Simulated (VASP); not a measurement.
# KCoF3: single point with LDA+U

The system is KCoF3.

```
CELL_PARAMETERS angstrom
4.07100 0.00000 0.00000
0.00000 4.07100 0.00000
0.00000 0.00000 4.07100
ATOMIC_POSITIONS crystal
K 0.00000 0.00000 0.00000
F 0.00000 0.50000 0.50000
F 0.50000 0.00000 0.50000
F 0.50000 0.50000 0.00000
Co 0.50000 0.50000 0.50000
```

```yaml
Program: VASP 6.6.1
Task: single point
Functional: LDA
Potentials_or_basis: VASP PAW LDA potentials, release 64 (K_sv, F, Co_sv)
Cutoff: 700 eV
k_mesh: 5 × 5 × 5
Occupations: fermi-dirac, width 0.02 eV
Spin: collinear spin, ferromagnetic start
Starting_moments: "[0.0, 0.0, 0.0, 0.0, 3.0] μB"
Hubbard_terms: Co d U = 3.32 eV
Dipole_correction: no
Further_INCAR_settings: ALGO = Normal; EDIFF = 1e-06; NBANDS = 36
```

- Pressure: -7.4 GPa
- Band gap on the k mesh: zero (filled and empty bands overlap)
- Net moment: 3.00 μB per cell
- Site moments: K -0.00; F +0.08; Co +2.70 μB
- Valence electrons inside the program's atomic spheres: K 7.54; F 6.06; Co 14.86

Levels at points of the mesh, in eV from the Fermi level:
Spin up:
| k point | band 21 | band 22 | band 23 | band 24 | band 25 | band 26 | band 27 | band 28 | band 29 | band 30 |
| --- | --- | --- | --- | --- | --- | --- | --- | --- | --- | --- |
| (0.00, 0.00, 0.00) | -3.81 | -3.81 | -3.65 | -3.65 | -3.65 | 2.63 | 6.41 | 6.41 | 8.49 | 8.93 |
Spin down:
| k point | band 21 | band 22 | band 23 | band 24 | band 25 | band 26 |
| --- | --- | --- | --- | --- | --- | --- |
| (0.00, 0.00, 0.00) | -0.60 | -0.60 | -0.60 | 2.00 | 2.00 | 2.86 |

Eigenvalues of the final occupation matrices:
| site | spin | trace | eigenvalues |
| --- | --- | --- | --- |
| site 5 d | 1 | 4.70 | 0.93 0.93 0.93 0.96 0.96 |
| site 5 d | 2 | 2.01 | 0.08 0.08 0.62 0.62 0.62 |

Run time: 76 s on 1 thread of AMD EPYC 7R43 64-Core Processor (Zen 3), on a shared host, peak memory 0.19 GiB.

Caveat: the cell stands under tension; a cell with one magnetic atom can't hold antiferromagnetic order, which such compounds often take. The state reached can hang on the start; a lower one may exist.
